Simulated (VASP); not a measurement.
# Na (Im-3m) in VASP: a series of runs

The runs below take Na through single point, relaxation of cell and atoms, with PBE.

Everything below comes from runs of VASP 6.6.1. Logs are shortened: lines on timing, memory, paths and dates and some standing lists are left out, and cuts for length are marked.

### Step 1. The cell of the first run

The structure is cubic, space group Im-3m (No. 229). The conventional cell has a = 4.197 Å, b = 4.197 Å, c = 4.197 Å, α = 90.00°, β = 90.00°, γ = 90.00°. Na (site symmetry m-3m) has 14 Na at 3.63 to 4.20 Å within 4.8 Å.

### Step 2. Single point, PBE

The input, INCAR:

```
SYSTEM = Na
ALGO = Normal
EDIFF = 1E-6
ENCUT = 500
GGA = PE
GGA_COMPAT = .FALSE.
ISIF = 2
ISMEAR = 0
LASPH = .TRUE.
LCHARG = .TRUE.
LELF = .TRUE.
LREAL = .FALSE.
LVHAR = .TRUE.
LWAVE = .FALSE.
NBANDS = 10
NELM = 120
PREC = Accurate
SIGMA = 0.1
```

The input, KPOINTS:

```
k-points
0
G
  14 14 14
  0 0 0
```

The input, POSCAR:

```
Na
1.0
   -2.0982564049      2.0982564049      2.0982564049
    2.0982564049     -2.0982564049      2.0982564049
    2.0982564049      2.0982564049     -2.0982564049
Na
1
Direct
    0.0000000000      0.0000000000      0.0000000000
```

Potentials or basis: VASP PAW PBE potentials, release 64 (Na_pv).

Command:

```bash
> cat potpaw_PBE.64/Na_pv/POTCAR > POTCAR
> mpirun -np 1 vasp_std > vasp.out
```

OUTCAR:

```text
SYSTEM = Na
   EDIFF = 1E-6
   ENCUT = 500
   GGA = PE
   ISIF = 2
   ISMEAR = 0
   LASPH = .TRUE.
   LREAL = .FALSE.
   NELM = 120
   PREC = Accurate

 ion  position               nearest neighbor table
   1  0.000  0.000  0.000-

  LATTYP: Found a body centered cubic cell.
 ALAT       =     4.1965128098

  Lattice vectors:

 A1 = (  -2.0982564049,   2.0982564049,   2.0982564049)
 A2 = (   2.0982564049,  -2.0982564049,   2.0982564049)
 A3 = (   2.0982564049,   2.0982564049,  -2.0982564049)

Analysis of symmetry for initial positions (statically):
=====================================================================
 Subroutine PRICEL returns:
 Original cell was already a primitive cell.

 Routine SETGRP: Setting up the symmetry group for a
 body centered cubic supercell.

 Subroutine GETGRP returns: Found 48 space group operations
 (whereof 48 operations were pure point group operations)
 out of a pool of 48 trial point group operations.

The static configuration has the point symmetry O_h .

Analysis of symmetry for dynamics (positions and initial velocities):
=====================================================================
 Subroutine PRICEL returns:
 Original cell was already a primitive cell.

 Routine SETGRP: Setting up the symmetry group for a
 body centered cubic supercell.

 Subroutine GETGRP returns: Found 48 space group operations
 (whereof 48 operations were pure point group operations)
 out of a pool of 48 trial point group operations.

The dynamic configuration has the point symmetry O_h .

 Subroutine INISYM returns: Found 48 space group operations
 (whereof 48 operations are pure point group operations),
 and found     1 'primitive' translations

----------------------------------------------------------------------------------------

                                     Primitive cell

  volume of cell :      36.9518

  direct lattice vectors                    reciprocal lattice vectors
    -2.098256405  2.098256405  2.098256405     0.000000000  0.238293089  0.238293089
     2.098256405 -2.098256405  2.098256405     0.238293089  0.000000000  0.238293089
     2.098256405  2.098256405 -2.098256405     0.238293089  0.238293089  0.000000000

  length of vectors
     3.634286701  3.634286701  3.634286701     0.336997318  0.336997318  0.336997318

  position of ions in fractional coordinates (direct lattice)
     0.000000000  0.000000000  0.000000000

  ion indices of the primitive-cell ions
   primitive index   ion index
                 1           1

----------------------------------------------------------------------------------------

 KPOINTS: k-points

Automatic generation of k-mesh.
 Grid dimensions read from file:
 generate k-points for:   14   14   14

 Generating k-lattice:

  Cartesian coordinates                     Fractional coordinates (reciprocal lattice)
     0.000000000  0.017020935  0.017020935     0.071428571  0.000000000  0.000000000
     0.017020935  0.000000000  0.017020935     0.000000000  0.071428571  0.000000000
     0.017020935  0.017020935  0.000000000     0.000000000  0.000000000  0.071428571

  Length of vectors
     0.024071237  0.024071237  0.024071237

  Shift w.r.t. Gamma in fractional coordinates (k-lattice)
     0.000000000  0.000000000  0.000000000

 Subroutine IBZKPT returns following result:
 ===========================================

 Found    104 irreducible k-points:

 Following reciprocal coordinates:
            Coordinates               Weight
  0.000000  0.000000  0.000000      1.000000
  0.071429  0.000000  0.000000     12.000000
  0.142857  0.000000  0.000000     12.000000
  0.214286  0.000000  0.000000     12.000000
  0.285714  0.000000  0.000000     12.000000
  0.357143  0.000000  0.000000     12.000000
[... 16 lines left out ...]
  0.285714  0.285714  0.000000     24.000000
  0.357143  0.285714  0.000000     24.000000
 [... further k-points ...]
   k-points           NKPTS =    104   k-points in BZ     NKDIM =    104   number of bands    NBANDS=     10
   number of dos      NEDOS =    301   number of ions     NIONS =      1
   total plane-waves  NPLWV =  21952
   dimension x,y,z NGX =    28 NGY =   28 NGZ =   28
   dimension x,y,z NGXF=    56 NGYF=   56 NGZF=   56
   ions per type =               1
   NGX,Y,Z   is equivalent  to a cutoff of  12.81, 12.81, 12.81 a.u.
   NGXF,Y,Z  is equivalent  to a cutoff of  25.62, 25.62, 25.62 a.u.
 SYSTEM =  Na
   PREC   = accura    normal or accurate (medium, high low for compatibility)
   ISTART =      0    job   : 0-new  1-cont  2-samecut
   ICHARG =      2    charge: 1-file 2-atom 10-const
   ISPIN  =      1    spin polarized calculation?
   LNONCOLLINEAR =      F non collinear calculations
   LSORBIT =      F    spin-orbit coupling
   LASPH  =      T    aspherical Exc in radial PAW
   ENCUT  =  500.0 eV  36.75 Ry    6.06 a.u.   6.63  6.63  6.63*2*pi/ulx,y,z
   NELM   =    120;   NELMIN=  2; NELMDL= -5     # of ELM steps
   EDIFF  = 0.1E-05   stopping-criterion for ELM
   LREAL  =      F    real-space projection
   EDIFFG = 0.1E-04   stopping-criterion for IOM
   NSW    =      0    number of steps for IOM
   IBRION =     -1    ionic relax: 0-MD 1-quasi-New 2-CG
   NFREE  =      0    steps in history (QN), initial steepest desc. (CG)
   ISIF   =      2    stress and relaxation
   ISYM   =      2    0-nonsym 1-usesym 2-fastsym
   POTIM  = 0.5000    time-step for ionic-motion
   TEBEG  =    0.0;   TEEND  =   0.0 temperature during run
   PSTRESS=    0.0 pullay stress
   NELECT =       7.0000    total number of electrons
   NUPDOWN=      -1.0000    fix difference up-down
   EMIN   =  10.00;   EMAX   =-10.00  energy-range for DOS
   EFERMI =   0.00;   METHOD = LEGACY
   ISMEAR =     0;   SIGMA  =   0.10  broadening in eV -4-tet -1-fermi 0-gaus
   EFERMI_NEDOS =   21; number of points for ismear=-14 and -15
   IALGO  =     38    algorithm
   IMIX   =      4    mixing-type and parameters
     AMIX     =   0.40;   BMIX     =  1.00
     AMIX_MAG =   1.60;   BMIX_MAG =  1.00
  volume/ion in A,a.u.               =      36.95       249.36
  Fermi-wavevector in a.u.,A,eV,Ry     =   0.940219  1.776756 12.027707  0.884011
  Thomas-Fermi vector in A             =   2.067609
   LORBIT       =      0    0 simple, 1 ext, 2 COOP (PROOUT), +10 PAW based schemes
   GGA     = PE    functional components
   LHFCALC =     F    Hartree Fock is set to
   AEXX    =    0.0000 exact exchange contribution
   IVDW    =     0    specifies the selected vdW correction
   LEPSILON=     F    determine dielectric tensor
   LRPA    =     F    only Hartree local field effects (RPA)
 non-spin polarized calculation
 Gauss-broadening in eV      SIGMA  =   0.10
  energy-cutoff  :      500.00
  volume of cell :       36.95
 maximum number of plane-waves:       962
   NGX = 13   NGY = 13   NGZ = 13

 number of electron       7.0000004 magnetization

 Free energy of the ion-electron system (eV)
  ---------------------------------------------------
  ext. energy  EPLUGINS =         0.00000000
  ---------------------------------------------------
  free energy    TOTEN  =        -1.31210660 eV

  energy without entropy =       -1.30907867  energy(sigma->0) =       -1.31059264

 E-fermi :   0.3141     XC(G=0):  -6.5108

 val. band max:        0.2869612816   @ k =  -0.3571   0.4286   0.1429
 cond. band min:       0.3679675999   @ k =   0.3571   0.0714   0.0714
 fundamental gap:      0.0810063183
 Fermi energy:         0.3140655152

 k-point     1 :       0.0000    0.0000    0.0000
  band No.  band energies     occupation
      1     -24.5609      2.00000
      2     -24.5609      2.00000
      3     -24.5609      2.00000
      4      -2.9468      2.00000
      5      12.0912      0.00000
      6      12.0913      0.00000
      7      12.0913      0.00000
      8      13.0939      0.00000
      9      13.0939      0.00000
     10      13.6518      0.00000

 k-point     2 :       0.0714    0.0000    0.0000
  band No.  band energies     occupation
      1     -24.5626      2.00000
      2     -24.5615      2.00000
      3     -24.5608      2.00000
      4      -2.8567      2.00000
      5      10.8984      0.00000
      6      11.5116      0.00000
      7      11.7403      0.00000
      8      12.3652      0.00000
      9      12.5725      0.00000
     10      13.9726      0.00000

 k-point     3 :       0.1429    0.0000    0.0000
  band No.  band energies     occupation
      1     -24.5677      2.00000
      2     -24.5631      2.00000
      3     -24.5608      2.00000
      4      -2.5871      2.00000
      5       9.0241      0.00000
      6      10.6602      0.00000
      7      11.1289      0.00000
      8      11.5344      0.00000
      9      12.2753      0.00000
     10      14.0703      0.00000

 k-point     4 :       0.2143    0.0000    0.0000
  band No.  band energies     occupation
      1     -24.5749      2.00000
      2     -24.5656      2.00000
      3     -24.5608      2.00000
      4      -2.1411      2.00000
      5       7.2206      0.00000
      6       9.9153      0.00000
      7      10.5632      0.00000
      8      10.8442      0.00000
      9      11.8495      0.00000
     10      14.4091      0.00000
[... 222 lines left out ...]
 k-point    22 :       0.3571    0.2143    0.0000
  band No.  band energies     occupation
      1     -24.5916      2.00000
      2     -24.5780      2.00000
      3     -24.5645      2.00000
      4       1.2677      0.00000
      5       2.5241      0.00000
      6       4.9324      0.00000
      7       8.5220      0.00000
      8      11.7568      0.00000
      9      13.9731      0.00000
     10      14.8065      0.00000

 k-point    23 :       0.2857    0.2857    0.0000
  band No.  band energies     occupation
      1     -24.5896      2.00000
      2     -24.5800      2.00000
      3     -24.5650      2.00000
      4       1.1976      0.00000
      5       3.2599      0.00000
      6       4.0369      0.00000
      7       8.4386      0.00000
      8      12.4377      0.00000
      9      13.2266      0.00000
     10      15.1651      0.00000

 k-point    24 :       0.3571    0.2857    0.0000
  band No.  band energies     occupation
      1     -24.5882      2.00000
      2     -24.5827      2.00000
      3     -24.5652      2.00000
      4       2.0545      0.00000
      5       2.4669      0.00000
      6       3.7407      0.00000
      7       8.3571      0.00000
      8      12.6074      0.00000
      9      13.5056      0.00000
     10      14.5960      0.00000

 [... further k-points ...]

------------------------ aborting loop because EDIFF is reached ----------------------------------------

  FORCE on cell =-STRESS in cart. coord.  units (eV):
  Direction    XX          YY          ZZ          XY          YZ          ZX
  --------------------------------------------------------------------------------------
  -------------------------------------------------------------------------------------
  Total       -0.0089484     -0.0089484     -0.0089484      0.0000000      0.0000000      0.0000000
  in kB       -0.3879904     -0.3879904     -0.3879904      0.0000000      0.0000000      0.0000000
  external PRESSURE =      -0.3879904 kB  Pullay stress =       0.0000000 kB

 VOLUME and BASIS-vectors are now :
 -----------------------------------------------------------------------------
  energy-cutoff  :      500.00
  volume of cell :       36.95
      direct lattice vectors                 reciprocal lattice vectors
    -2.098256405  2.098256405  2.098256405     0.000000000  0.238293089  0.238293089
     2.098256405 -2.098256405  2.098256405     0.238293089  0.000000000  0.238293089
     2.098256405  2.098256405 -2.098256405     0.238293089  0.238293089  0.000000000

 POSITION                                       TOTAL-FORCE (eV/Angst)
 -----------------------------------------------------------------------------------
      0.00000      0.00000      0.00000         0.000000     -0.000000      0.000000
 -----------------------------------------------------------------------------------
    total drift:                               -0.000000     -0.000000     -0.000000

  FREE ENERGIE OF THE ION-ELECTRON SYSTEM (eV)
  ---------------------------------------------------
  free  energy   TOTEN  =        -1.3121065991 eV

  energy  without entropy=       -1.3090786736  energy(sigma->0) =       -1.31059264
```

Wall time 35 s (1 thread of Intel Xeon 8259CL, shared host); peak memory 0.17 GiB.

What came out:

| Quantity | Value |
| --- | --- |
| Free energy | -1.3121 eV |
| Pressure | 0.0 GPa |
| Band gap on the k mesh | zero (an odd number of electrons rules out a gap without spin polarisation) |

Levels at points of the mesh, in eV from the Fermi level:
```tsv
k point	band 1	band 2	band 3	band 4	band 5	band 6	band 7
(0.00, 0.00, 0.00)	-24.87	-24.87	-24.87	-3.26	11.78	11.78	11.78
(0.50, 0.00, 0.00)	-24.91	-24.89	-24.87	0.78	1.25	8.24	9.20
(0.50, 0.50, 0.50)	-24.90	-24.90	-24.90	4.55	4.55	4.93	4.93
```

### Step 3. Relaxation of cell and atoms, PBE

This run uses another cell than the first one, of 39.26 Å³/atom.

The input, INCAR:

```
ALGO     = Normal         # electronic algorithm
EDIFF    = 1E-7           # SCF threshold, eV
EDIFFG   = -0.002         # ionic threshold
ENCUT    = 500            # plane-wave cutoff, eV
GGA      = PE             # functional
GGA_COMPAT= F            
IBRION   = 2              # ionic algorithm
ISIF     = 3              # what is computed and relaxed
ISMEAR   = 0              # smearing method
LASPH    = T              # aspherical terms in the spheres
LCHARG   = F              # write CHGCAR
LREAL    = F              # projectors in reciprocal space
LWAVE    = F              # write WAVECAR
NELM     = 120            # most SCF steps
NELMIN   = 4            
NSW      = 100            # ionic steps
PREC     = Accurate       # precision mode
SIGMA    = 0.1            # smearing width, eV
```

The input, KPOINTS:

```
k-points
0
Gamma
  14 14 14
```

The input, POSCAR:

```
Na
1.0
   -2.1410000000      2.1410000000      2.1410000000
    2.1410000000     -2.1410000000      2.1410000000
    2.1410000000      2.1410000000     -2.1410000000
Na
1
Direct
    0.0000000000      0.0000000000      0.0000000000
```

Potentials or basis: VASP PAW PBE potentials, release 64 (Na_pv).

Command:

```bash
> cat potpaw_PBE.64/Na_pv/POTCAR > POTCAR
> mpirun -np 1 vasp_std > vasp.out
```

OUTCAR:

```text
EDIFF = 1E-7
   EDIFFG = -0.002
   ENCUT = 500
   GGA = PE
   IBRION = 2
   ISIF = 3
   ISMEAR = 0
   LASPH = T
   LREAL = F
   NELM = 120
   NELMIN = 4
   NSW = 100
   PREC = Accurate

 ion  position               nearest neighbor table
   1  0.000  0.000  0.000-

  LATTYP: Found a body centered cubic cell.
 ALAT       =     4.2820000000

  Lattice vectors:

 A1 = (  -2.1410000000,   2.1410000000,   2.1410000000)
 A2 = (   2.1410000000,  -2.1410000000,   2.1410000000)
 A3 = (   2.1410000000,   2.1410000000,  -2.1410000000)

Analysis of symmetry for initial positions (statically):
=====================================================================
 Subroutine PRICEL returns:
 Original cell was already a primitive cell.

 Routine SETGRP: Setting up the symmetry group for a
 body centered cubic supercell.

 Subroutine GETGRP returns: Found 48 space group operations
 (whereof 48 operations were pure point group operations)
 out of a pool of 48 trial point group operations.

The static configuration has the point symmetry O_h .

Analysis of symmetry for dynamics (positions and initial velocities):
=====================================================================
 Subroutine PRICEL returns:
 Original cell was already a primitive cell.

 Routine SETGRP: Setting up the symmetry group for a
[... 162 lines left out ...]
  in kB       -4.4359242     -4.4359242     -4.4359242      0.0000000     -0.0000000      0.0000000
  external PRESSURE =      -4.4359242 kB  Pullay stress =       0.0000000 kB
[... 92 lines left out ...]
--------------------------------------- Ionic step        4  -------------------------------------------

 number of electron       7.0000004 magnetization

 Free energy of the ion-electron system (eV)
  ---------------------------------------------------
  ext. energy  EPLUGINS =         0.00000000
  ---------------------------------------------------
  free energy    TOTEN  =        -1.31234688 eV

  energy without entropy =       -1.30931996  energy(sigma->0) =       -1.31083342

 E-fermi :   0.3174     XC(G=0):  -6.5135

 val. band max:        0.2902480201   @ k =  -0.3571   0.4286   0.1429
 cond. band min:       0.3712981749   @ k =   0.3571   0.0714   0.0714
 fundamental gap:      0.0810501548
 Fermi energy:         0.3173556453

 k-point     1 :       0.0000    0.0000    0.0000
  band No.  band energies     occupation
      1     -24.5569      2.00000
      2     -24.5569      2.00000
      3     -24.5569      2.00000
      4      -2.9458      2.00000
      5      12.1019      0.00000
      6      12.1019      0.00000
      7      12.1019      0.00000
[... 221 lines left out ...]
 k-point    24 :       0.3571    0.2857    0.0000
  band No.  band energies     occupation
      1     -24.5844      2.00000
      2     -24.5788      2.00000
      3     -24.5613      2.00000
      4       2.0586      0.00000
      5       2.4716      0.00000
      6       3.7469      0.00000
      7       8.3666      0.00000

 [... further k-points ...]

------------------------ aborting loop because EDIFF is reached ----------------------------------------

  FORCE on cell =-STRESS in cart. coord.  units (eV):
  Direction    XX          YY          ZZ          XY          YZ          ZX
  --------------------------------------------------------------------------------------
  -------------------------------------------------------------------------------------
  Total       -0.0000623     -0.0000623     -0.0000623      0.0000000      0.0000000      0.0000000
  in kB       -0.0027030     -0.0027030     -0.0027030      0.0000000      0.0000000      0.0000000
  external PRESSURE =      -0.0027030 kB  Pullay stress =       0.0000000 kB
[... 16 lines left out ...]
  FREE ENERGIE OF THE ION-ELECTRON SYSTEM (eV)
  ---------------------------------------------------
  free  energy   TOTEN  =        -1.3123468783 eV

  energy  without entropy=       -1.3093199581  energy(sigma->0) =       -1.31083342

 reached required accuracy - stopping structural energy minimisation
```

OSZICAR:

```text
N       E                     dE             d eps       ncg     rms          rms(c)
DAV:   1     0.205654146149E+02    0.20565E+02   -0.37972E+03  1463   0.792E+02
DAV:   2    -0.886630155302E+00   -0.21452E+02   -0.21446E+02  1512   0.138E+02
DAV:   3    -0.130542788522E+01   -0.41880E+00   -0.41879E+00  1855   0.277E+01
DAV:   4    -0.130944619087E+01   -0.40183E-02   -0.40183E-02  1841   0.246E+00
[... 26 lines left out ...]
DAV:   1    -0.131250480145E+01   -0.16631E-03   -0.51919E-03  1456   0.164E+00    0.866E-02
DAV:   2    -0.131238710955E+01    0.11769E-03   -0.14259E-04  1470   0.259E-01    0.436E-02
DAV:   3    -0.131234966884E+01    0.37441E-04   -0.69300E-05  1477   0.174E-01    0.429E-03
DAV:   4    -0.131234691165E+01    0.27572E-05   -0.25544E-06  1470   0.378E-02    0.378E-04
DAV:   5    -0.131234687827E+01    0.33378E-07   -0.70705E-09   756   0.185E-03
   4 F= -.13123469E+01 E0= -.13108334E+01  d E =-.330914E-02
```

CONTCAR:

```text
Na
   1.00000000000000
    -2.0975022616032493    2.0975022616032493    2.0975022616032493
     2.0975022616032493   -2.0975022616032493    2.0975022616032493
     2.0975022616032493    2.0975022616032493   -2.0975022616032493
  Na
     1
Direct
     0.0000000000000000    0.0000000000000000    0.0000000000000000

  0.00000000E+00  0.00000000E+00  0.00000000E+00
```

Run time: 78 s. Hardware: 1 thread of Intel Xeon 8259CL, shared host; peak memory 0.16 GiB.

What came out:

```yaml
Free_energy: -1.3123 eV
Relaxed_volume: 36.91 Å³/atom
Relaxed_cell: a = 3.633 Å, b = 3.633 Å, c = 3.633 Å, α = 109.47°, β = 109.47°, γ = 109.47°
Space_group_after_relaxing_to_0.1_Å: Im-3m (No. 229)
Energy_gained_by_relaxing: 3.3 meV/atom
Ionic_steps: 4
Pressure_after_relaxing: 0.0 GPa
Band_gap_on_the_k_mesh: zero (an odd number of electrons rules out a gap without spin polarisation)
```

The path:
```csv
step,energy change (eV),largest force (eV/Å),pressure (GPa),volume (Å³)
1,0.0000,0.0000,-0.44,39.26
2,-0.0015,0.0000,-0.34,38.64
3,-0.0033,0.0000,0.02,36.84
4,-0.0033,0.0000,0.00,36.91
```

Final structure:
```xyz
1
Lattice="-2.0975 2.0975 2.0975 2.0975 -2.0975 2.0975 2.0975 2.0975 -2.0975" Properties=species:S:1:pos:R:3 pbc="T T T"
Na    0.0000    0.0000    0.0000
```

The gap in the log of VASP goes by the Fermi energy; the results here count the filled bands.